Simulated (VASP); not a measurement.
C:

```
C
1.0
     3.81921    0.00000    0.00000
    -1.90961    3.30753    0.00000
     0.00000    0.00000    1.27359
C
1
Direct
  0.00000 0.00000 0.00000
```

```yaml
Program: VASP 6.6.1
Task: relaxation of cell and atoms
Functional: r2SCAN
Potentials_or_basis: VASP PAW PBE potentials, release 64 (C)
Cutoff: 660 eV
k_mesh: 9 × 9 × 20
Occupations: gaussian, width 0.02 eV
Spin: no spin polarisation
```

At the start: pressure -0.3 GPa; volume 16.09 Å³/atom.

**Question.** Where does the relaxation end?

**Answer.** Over 15 steps the energy falls by 30.0 meV/atom and the volume is 12.79 Å³/atom (-20.5 %); space group P6/mmm (No. 191, to 0.1 Å) before and after.

Step by step:
| step | energy change (eV) | largest force (eV/Å) | pressure (GPa) | volume (Å³) |
| --- | --- | --- | --- | --- |
| 1 | 0.0000 | 0.0000 | -0.28 | 16.09 |
| 2 | 0.0059 | 0.0000 | -6.50 | 16.02 |
| 3 | -0.0012 | 0.0000 | -2.14 | 16.07 |
| 4 | -0.0051 | 0.0000 | -2.18 | 15.75 |
| 5 | -0.0161 | 0.0000 | -2.23 | 14.80 |
| 6 | -0.0293 | 0.0000 | -1.76 | 12.99 |
| 7 | 0.0248 | 0.0000 | 16.95 | 12.30 |
| 8 | -0.0299 | 0.0000 | -0.16 | 12.92 |
| 9 | -0.0299 | 0.0000 | -0.10 | 12.92 |
| 10 | -0.0299 | 0.0000 | -0.06 | 12.92 |
| 11 | -0.0300 | 0.0000 | -0.01 | 12.88 |
| 12 | -0.0300 | 0.0000 | 0.07 | 12.82 |
| 13 | -0.0300 | 0.0000 | 0.11 | 12.79 |
| 14 | -0.0297 | 0.0000 | -1.20 | 12.81 |
| 15 | -0.0300 | 0.0000 | 0.01 | 12.79 |

Final structure:
```
C
1.0
     3.40288    0.00000    0.00000
    -1.70144    2.94698    0.00000
     0.00000    0.00000    1.27543
C
1
Direct
  0.00000 0.00000 0.00000
```

Caveat: the volume moved by over 15 % at a fixed basis, so the end points are rough; the PAW data sets were made with another functional, which shifts forces and pressure a little.

The r2SCAN cell relaxation behind this needed 6.5 min (wall time) on one MPI rank of Intel Xeon (Emerald Rapids). Command: `mpirun -np 1 vasp_std > vasp.out`. The host was shared, so the time is rough.
